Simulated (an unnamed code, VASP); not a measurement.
# Two plane-wave programs on TaN

Contents of INCAR:

```
PREC = Accurate
ENCUT = 700
EDIFF = 1E-7
ISMEAR = -1
SIGMA = 0.05
LREAL = F
LASPH = T
NELM = 120
ALGO = Normal
ISIF = 3
LWAVE = F
LCHARG = F
GGA = CA
IBRION = 2
NSW = 60
EDIFFG = -0.01
GGA_COMPAT = F
NELMIN = 4
```

KPOINTS

```
Automatic mesh
0
Gamma
  6 6 9
```

Contents of POSCAR:

```
TaN
1.0
    5.1960000000      0.0000000000      0.0000000000
   -2.5980000000      4.4998679981      0.0000000000
    0.0000000000      0.0000000000      2.9110000000
Ta N
3 3
Direct
    0.0000000000      0.0000000000      0.0000000000
    0.6666666667      0.3333333333      0.5000000000
    0.3333333333      0.6666666667      0.5000000000
    0.0000000000      0.3928500000      0.0000000000
    0.6071500000      0.6071500000      0.0000000000
    0.3928500000      0.0000000000      0.0000000000
```

The input input.yaml:

```yaml
crystal:
  lattice:
    - [5.196, 0.0, 0.0]
    - [-2.598, 4.4998679981, 0.0]
    - [0.0, 0.0, 2.911]
  atoms:
    - { symbol: Ta, position: [0.0, 0.0, 0.0] }
    - { symbol: Ta, position: [0.6666666667, 0.3333333333, 0.5] }
    - { symbol: Ta, position: [0.3333333333, 0.6666666667, 0.5] }
    - { symbol: "N", position: [0.0, 0.39285, 0.0] }
    - { symbol: "N", position: [0.60715, 0.60715, 0.0] }
    - { symbol: "N", position: [0.39285, 0.0, 0.0] }
hamiltonian:
  xc: lda
  pseudopotentials: { kind: paw }
kpoints:
  mp_grid: { grid: [6, 6, 9] }
scf:
  occupations: { method: fermi_dirac, width: 0.05 }
output:
  forces: true
  stress: true
  eigenvalues: true
  write_density: true
  write_potential: true
  elf: true
  volumetric_format: npy
relax:
  f_tol: 0.01
  max_steps: 40
  cell: { stress_tol: 0.05 }
```

Alike in both runs: task relaxation of cell and atoms; functional LDA; k mesh 6 × 6 × 9; occupations fermi-dirac, width 0.05 eV; no spin polarisation.

|  | VASP | unnamed code |
| --- | --- | --- |
| version | VASP 6.6.1 | unnamed code |
| potentials or method | VASP PAW LDA potentials, release 64 (Ta_sv_GW, N) | unnamed-code PAW |
| plane-wave cutoff (eV) | 700 | 420 |
| valence electrons in the cell | 54 | 54 |

```csv
,VASP,unnamed code,unnamed code less VASP
"gap on the k mesh at the Fermi level, each at its own relaxed structure (eV)",none,none,-
relaxed volume (Å³/atom),11.04,11.00,-0.036
relaxed length of the cell vector where the two differ most in proportion (Å),5.157,5.151,-0.0064
```

LDA's correlation is that of Perdew and Zunger in VASP and of Perdew and Wang (1992) in the unnamed code. A gap of «none» marks a metal or a gap that the smearing closes.

Neither program's run includes spin-orbit coupling. Noted on the unnamed code's run: the plane-wave basis is chosen anew once the cell has moved, so the energies of steps on either side of that aren't comparable.

Run times:

- unnamed code: 41 s of wall time on 1 thread of an Intel Xeon at 2.3 GHz, started by `dft run input.yaml --threads 1 --pin off --max-ram 3584MiB --backend cpu --events-out ev --progress --plain --runs-dir out`.

Each time is that of a single run on a shared host, so it is rough. The unnamed code's time covers its whole relaxation, of 9 steps. The unnamed code was a development build.
